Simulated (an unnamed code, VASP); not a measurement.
**One calculation of Au, two programs**

```
CELL_PARAMETERS angstrom
0.00000 2.05005 2.05005
2.05005 0.00000 2.05005
2.05005 2.05005 0.00000
ATOMIC_POSITIONS crystal
Au 0.00000 0.00000 0.00000
```

Alike in both runs: functional r2SCAN; dispersion rVV10; k mesh 18 × 18 × 18; occupations gaussian, width 0.1 eV; no spin polarisation.

The unnamed code relaxed the structure, and its values are those at the end. VASP's run is a single point on that final structure, the one shown.

```csv
,VASP,unnamed code
version,VASP 6.6.1,unnamed code
potentials or method,"VASP PAW PBE potentials, release 64 (Au)","scalar-relativistic, plane waves, PAW"
plane-wave cutoff (eV),550,500
valence electrons in the cell,11,19
```

|  | VASP | unnamed code | unnamed code less VASP |
| --- | --- | --- | --- |
| gap on the k mesh at the Fermi level (eV) | none | none | - |
| pressure (GPa) | 1.3 | 0.0 | -1.29 |

VASP's potentials were made for PBE, not for r2SCAN. A gap of «none» marks a metal or a gap that the smearing closes. VASP's potentials hold 11 valence electrons a cell and the unnamed code's 19, so a difference there can come from the potentials and not from the codes.

Spin-orbit coupling is off throughout.

Time and hardware:

- unnamed code: 4.7 s of wall time on 8 threads of an AMD EPYC 7R13 (Zen 3), started by `dft run input.yaml --threads 8 --pin off --max-ram 24576MiB --backend cpu --events-out ev --progress --plain --runs-dir out`.

Each run was timed once on a shared host, so it is rough. The unnamed code's time covers its whole relaxation, of 5 steps. The unnamed code was a development build. These times show the scale of the cost.
